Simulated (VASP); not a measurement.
Set up this calculation in VASP 6.6.1, as the native input.

```yaml
Task: single point
Functional: PBE
Potentials_or_basis: VASP PAW PBE potentials, release 64 (La, Fe, Si, O)
Cutoff: 520 eV
k_mesh: 8 × 8 × 4
Occupations: gaussian, width 0.05 eV
Spin: no spin polarisation
Dipole_correction: no
Further_INCAR_settings: ALGO = Normal; EDIFF = 1e-06; NBANDS = 39
```

The structure of LaFeSiO lies in POSCAR:

```
LaFeSiO
1.0
    4.1505190628      0.0000000000      0.0000000000
    0.0000000000      4.1505190628      0.0000000000
    0.0000000000      0.0000000000      8.3332973687
La Fe Si O
2 2 2 2
Direct
    0.5000000000      0.0000000000      0.1465845357
    0.0000000000      0.5000000000      0.8534154643
    0.0000000000      0.0000000000      0.5000000000
    0.5000000000      0.5000000000      0.5000000000
    0.5000000000      0.0000000000      0.6043948434
    0.0000000000      0.5000000000      0.3956051566
    0.0000000000      0.0000000000      0.0000000000
    0.5000000000      0.5000000000      0.0000000000
```

These files were run (other wordings do the same):

INCAR

```
SYSTEM = LaFeSiO
PREC = Accurate ; ENCUT = 520
EDIFF = 1E-6 ; ISMEAR = 0
SIGMA = 0.05 ; LREAL = .False.
LASPH = .True. ; NELM = 80
ALGO = Normal ; ISIF = 2
LWAVE = .False. ; LCHARG = .True.
GGA = PE ; LELF = .True.
LVHAR = .True. ; NBANDS = 39
```

KPOINTS

```
regular mesh
0
Gamma
  8 8 4
  0 0 0
```

Potentials or basis: VASP PAW PBE potentials, release 64 (La, Fe, Si, O).

Command:

```console
$ cat potpaw_PBE.64/La/POTCAR potpaw_PBE.64/Fe/POTCAR potpaw_PBE.64/Si/POTCAR potpaw_PBE.64/O/POTCAR > POTCAR
$ mpirun -np 1 vasp_std > vasp.out
```

It gave:

* Pressure: -3.2 GPa
* Largest force: 0.008 eV/Å
* Band gap on the k mesh: zero (bands 29 and 30 overlap by 0.28 eV)

Caveat: the cell stands under tension; spin-orbit coupling is left out, which moves the levels of the heavy elements; the run has no spin polarisation.

It took 10 min on 1 thread of Intel Xeon 8259CL, on a shared host, peak memory 0.43 GiB.
